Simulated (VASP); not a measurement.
Input of a VASP 6.6.1 run:

INCAR

```
SYSTEM = Al
  PREC = Accurate
  ENCUT = 520
  EDIFF = 1E-6
  ISMEAR = 0
  SIGMA = 0.1
  LREAL = .FALSE.
  LASPH = .TRUE.
  NELM = 80
  ALGO = Fast
  ISIF = 2
  LWAVE = .FALSE.
  LCHARG = .FALSE.
  GGA = PE
  IVDW = 12
  NBANDS = 14
```

KPOINTS

```
regular mesh
0
G
  24 24 6
  0 0 0
```

File POSCAR:

```
Al
1.0
    2.8147782361      0.0000000000      0.0000000000
   -1.4073891181      2.4376694585      0.0000000000
    0.0924179624      0.0000000000      9.2417962351
Al
4
Direct
    0.0000000000      0.0000000000      0.0000000000
    0.3333333334      0.6666666667      0.2500000000
    0.0000000000      0.0000000000      0.5000000000
    0.6666666667      0.3333333333      0.7500000000
```

Potentials or basis: VASP PAW PBE potentials, release 64 (Al).

Run with:

```console
$ cat potpaw_PBE.64/Al/POTCAR > POTCAR
$ mpirun -np 1 vasp_std > vasp.out
```

Q: Estimate the band gap on the k mesh.

A: Zero (bands 6 and 7 overlap by 5.49 eV).

Q: Predict the pressure.

A: -0.1 GPa.

Stress tensor (GPa, compression positive):
```
-0.23  0.00 -0.28
 0.00 -0.18  0.00
-0.28  0.00  0.19
```

Caveat: the cell differs from its parent crystal (shear of c along a, cell held: +1.0 %, then relaxed in part).

Time and hardware: the PBE+D3(BJ) single point behind this (4 atoms in its input) needed 4.1 min of wall time on one MPI rank of Intel Xeon 6975P-C (Granite Rapids). The host was shared, so the time is rough.
